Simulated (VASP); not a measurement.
The system is SrO.

```
Sr O
1.0
     0.00000    2.56500    2.56500
     2.56500    0.00000    2.56500
     2.56500    2.56500    0.00000
Sr O
1 1
Cartesian
  0.0000 0.0000 0.0000
  2.5650 2.5650 2.5650
```

- Program: VASP 6.6.1
- Task: relaxation of cell and atoms
- Functional: LDA
- Potentials or basis: VASP PAW LDA potentials, release 64 (Sr_sv, O)
- Cutoff: 600 eV
- k mesh: 8 × 8 × 8
- Occupations: gaussian, width 0.02 eV
- Spin: no spin polarisation

At the start: pressure -3.1 GPa; volume 16.88 Å³/atom.

Question: How do energy, volume and symmetry change on relaxing?

Answer: Over 3 steps the energy falls by 5.3 meV/atom and the volume is 16.34 Å³/atom (-3.1 %); space group Fm-3m (No. 225, to 0.1 Å) before and after.

The path:
| step | energy change (eV) | largest force (eV/Å) | pressure (GPa) | volume (Å³) |
| --- | --- | --- | --- | --- |
| 1 | 0.0000 | 0.0000 | -3.09 | 33.75 |
| 2 | -0.0080 | 0.0000 | 1.67 | 32.19 |
| 3 | -0.0106 | 0.0000 | 0.00 | 32.69 |

Final structure:
```cif
data_structure
_symmetry_space_group_name_H-M 'P 1'
_symmetry_Int_Tables_number 1
_cell_length_a 3.5890
_cell_length_b 3.5890
_cell_length_c 3.5890
_cell_angle_alpha 60.000
_cell_angle_beta 60.000
_cell_angle_gamma 60.000
_cell_volume 32.69
loop_
_atom_site_label
_atom_site_type_symbol
_atom_site_fract_x
_atom_site_fract_y
_atom_site_fract_z
_atom_site_occupancy
Sr1 Sr 0.00000 0.00000 0.00000 1
O1 O 0.50000 0.50000 0.50000 1
```

Time and hardware: the LDA cell relaxation behind this (2 atoms in its input) needed 58 s (wall time) on one MPI rank of Intel Xeon (Emerald Rapids). Launch command: `mpirun -np 1 vasp_std > vasp.out`. The host was shared with other jobs, which can slow a run.
